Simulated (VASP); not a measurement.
# PbS (Fm-3m) in VASP: a series of runs, part 2 of 2

VASP 6.6.1. Earlier steps stand in the parts before.

## Step 3: Relaxation of cell and atoms, PBE

INCAR reads:

```
PREC     = Accurate       # precision mode
ENCUT    = 500            # plane-wave cutoff, eV
EDIFF    = 1E-7           # SCF threshold, eV
ISMEAR   = 0              # smearing method
SIGMA    = 0.02           # smearing width, eV
LREAL    = False          # projectors in reciprocal space
LASPH    = True           # aspherical terms in the spheres
NELM     = 120            # most SCF steps
ALGO     = Normal         # electronic algorithm
ISIF     = 3              # what is computed and relaxed
LWAVE    = False          # write WAVECAR
LCHARG   = False          # write CHGCAR
GGA      = PE             # functional
IBRION   = 2              # ionic algorithm
NSW      = 100            # ionic steps
EDIFFG   = -0.002         # ionic threshold
GGA_COMPAT= False        
NELMIN   = 4
```

KPOINTS reads:

```
Automatic mesh
0
Gamma
  10 10 10
```

POSCAR reads:

```
PbS
1.0
    0.0000000000      2.9657500000      2.9657500000
    2.9657500000      0.0000000000      2.9657500000
    2.9657500000      2.9657500000      0.0000000000
Pb S
1 1
Direct
    0.0000000000      0.0000000000      0.0000000000
    0.5000000000      0.5000000000      0.5000000000
```

Potentials or basis: VASP PAW PBE potentials, release 64 (Pb_d, S).

Launch:

```sh
> cat potpaw_PBE.64/Pb_d/POTCAR potpaw_PBE.64/S/POTCAR > POTCAR
> mpirun -np 1 vasp_std > vasp.out
```

OUTCAR:

```text
PREC = Accurate
   ENCUT = 500
   EDIFF = 1E-7
   ISMEAR = 0
   LREAL = False
   LASPH = True
   NELM = 120
   ISIF = 3
   GGA = PE
   IBRION = 2
   NSW = 100
   EDIFFG = -0.002
   NELMIN = 4

 ion  position               nearest neighbor table
   1  0.000  0.000  0.000-   2 2.97   2 2.97   2 2.97   2 2.97   2 2.97   2 2.97
   2  0.500  0.500  0.500-   1 2.97   1 2.97   1 2.97   1 2.97   1 2.97   1 2.97

  LATTYP: Found a face centered cubic cell.
 ALAT       =     5.9315000000

  Lattice vectors:

 A1 = (   0.0000000000,   2.9657500000,   2.9657500000)
 A2 = (   2.9657500000,   0.0000000000,   2.9657500000)
 A3 = (   2.9657500000,   2.9657500000,   0.0000000000)

Analysis of symmetry for initial positions (statically):
=====================================================================
 Subroutine PRICEL returns:
 Original cell was already a primitive cell.
[... 268 lines left out ...]
      7      -0.7683      2.00000
      8       3.3477      2.00000
      9       3.3477      2.00000
     10       3.3477      2.00000
     11      10.4359      0.00000
     12      10.4359      0.00000
     13      10.4359      0.00000
     14      12.1603      0.00000
[... 377 lines left out ...]
      1     -11.5010      2.00000
      2     -11.4467      2.00000
      3     -11.4037      2.00000
      4     -11.3932      2.00000
      5     -11.3885      2.00000
      6      -6.7810      2.00000
      7      -2.1572      2.00000
      8       1.9672      2.00000
      9       2.4462      2.00000
     10       2.6028      2.00000
     11       9.0600      0.00000
     12       9.6046      0.00000
     13      10.1959      0.00000
     14      10.6987      0.00000

 [... further k-points ...]

------------------------ aborting loop because EDIFF is reached ----------------------------------------

  FORCE on cell =-STRESS in cart. coord.  units (eV):
  Direction    XX          YY          ZZ          XY          YZ          ZX
  --------------------------------------------------------------------------------------
  -------------------------------------------------------------------------------------
  Total        0.0025936      0.0025936      0.0025936     -0.0000000      0.0000000     -0.0000000
  in kB        0.0767036      0.0767036      0.0767036     -0.0000000      0.0000000     -0.0000000
  external PRESSURE =       0.0767036 kB  Pullay stress =       0.0000000 kB
[... 17 lines left out ...]
  FREE ENERGIE OF THE ION-ELECTRON SYSTEM (eV)
  ---------------------------------------------------
  free  energy   TOTEN  =        -8.7686245962 eV

  energy  without entropy=       -8.7686245962  energy(sigma->0) =       -8.76862460

 reached required accuracy - stopping structural energy minimisation
```

OSZICAR:

```text
N       E                     dE             d eps       ncg     rms          rms(c)
DAV:   1     0.157316609065E+03    0.15732E+03   -0.97070E+03  1328   0.147E+03
DAV:   2     0.407543513072E+01   -0.15324E+03   -0.14938E+03  1370   0.356E+02
DAV:   3    -0.890498669842E+01   -0.12980E+02   -0.12650E+02  1788   0.105E+02
DAV:   4    -0.922552345106E+01   -0.32054E+00   -0.32035E+00  1402   0.191E+01
[... 27 lines left out ...]
DAV:   5    -0.876862346007E+01   -0.21324E-04   -0.67874E-05  1688   0.108E-01    0.198E-02
DAV:   6    -0.876862668262E+01   -0.32226E-05   -0.99127E-06  1610   0.454E-02    0.337E-03
DAV:   7    -0.876862508992E+01    0.15927E-05   -0.93630E-07  1388   0.136E-02    0.139E-03
DAV:   8    -0.876862456645E+01    0.52347E-06   -0.12156E-07  1120   0.497E-03    0.430E-04
DAV:   9    -0.876862459620E+01   -0.29755E-07   -0.10137E-08   706   0.129E-03
   3 F= -.87686246E+01 E0= -.87686246E+01  d E =-.131139E-01
```

Wall time 2.1 min (1 thread of Intel Xeon 8481C, shared host); peak memory 0.2 GiB.

Results:

| Property | Result |
| --- | --- |
| Free energy | -8.7686 eV |
| Relaxed volume | 27.09 Å³/atom |
| Relaxed cell | a = 4.247 Å, b = 4.247 Å, c = 4.247 Å, α = 60.00°, β = 60.00°, γ = 60.00° |
| Space group after relaxing (to 0.1 Å) | Fm-3m (No. 225) |
| Energy gained by relaxing | 6.6 meV/atom |
| Ionic steps | 3 |
| Pressure after relaxing | 0.0 GPa |
| Band gap on the k mesh | 0.49 eV |

The path:
```
step  energy change (eV)  largest force (eV/Å)  pressure (GPa)  volume (Å³)
   1              0.0000                0.0000            2.17        52.17
   2             -0.0116                0.0000           -0.66        54.88
   3             -0.0131                0.0000            0.01        54.17
```

Final structure:
```cif
data_structure
_symmetry_space_group_name_H-M 'P 1'
_symmetry_Int_Tables_number 1
_cell_length_a 4.2472
_cell_length_b 4.2472
_cell_length_c 4.2472
_cell_angle_alpha 60.000
_cell_angle_beta 60.000
_cell_angle_gamma 60.000
_cell_volume 54.17
loop_
_atom_site_label
_atom_site_type_symbol
_atom_site_fract_x
_atom_site_fract_y
_atom_site_fract_z
_atom_site_occupancy
Pb1 Pb 0.00000 0.00000 0.00000 1
S1 S 0.50000 0.50000 0.50000 1
```

Levels at points of the mesh, in eV from the valence-band top:
| k point | band 8 | band 9 | band 10 | band 11 | band 12 | band 13 |
| --- | --- | --- | --- | --- | --- | --- |
| (0.00, 0.00, 0.00) | -1.95 | -1.95 | -1.95 | 5.14 | 5.14 | 5.14 |
| (0.50, 0.00, 0.00) | -1.59 | -1.59 | 0.00 | 0.50 | 2.08 | 2.08 |
| (0.50, 0.50, 0.00) | -4.84 | -3.16 | -3.16 | 4.06 | 5.49 | 5.58 |

Caveat: spin-orbit coupling is left out, which moves the levels of the heavy elements. A k mesh can miss the band edges.
